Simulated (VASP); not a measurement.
Here is a VASP 6.6.1 calculation.

INCAR

```
  PREC = Accurate
  ENCUT = 500
  EDIFF = 1E-6
  ISMEAR = 0
  SIGMA = 0.2
  LREAL = F
  LASPH = T
  NELM = 120
  ALGO = Normal
  ISIF = 2
  LWAVE = F
  LCHARG = T
  GGA = PS
  LELF = T
  LVHAR = T
  NBANDS = 20
  GGA_COMPAT = F
```

KPOINTS

```
regular mesh
0
Gamma
  6 6 6
```

The input POSCAR:

```
Te2Pb
1.0
    2.1269962718      1.2280218701      6.2642067492
   -2.1269962718      1.2280218701      6.2642067492
    0.0000000000     -2.4560437402      6.2642067492
Pb Te
1 2
Direct
    0.0000000000      0.0000000000      0.0000000000
    0.2297518145      0.2297518145      0.2297518145
    0.7702481855      0.7702481855      0.7702481855
```

Potentials or basis: VASP PAW PBE potentials, release 64 (Pb_d, Te).

The run is started by

```sh
$ cat potpaw_PBE.64/Pb_d/POTCAR potpaw_PBE.64/Te/POTCAR > POTCAR
$ mpirun -np 1 vasp_std > vasp.out
```

Problem. Predict the pressure.

Solution. -0.9 GPa.

Problem. Predict the band gap on the k mesh.

Solution. Zero (bands 13 and 14 overlap by 0.81 eV).

Stress tensor (GPa, compression positive):
```
-0.88  0.00  0.00
 0.00 -0.88  0.00
 0.00  0.00 -0.97
```

Caveat: the PAW data sets were made with another functional, which shifts forces and pressure a little; spin-orbit coupling is left out, which moves the levels of the heavy elements.

The PBEsol single point behind this (3 atoms in its input) took 79 s (wall time) on one MPI rank of Intel Xeon (Emerald Rapids). The host was shared, so the time is rough.
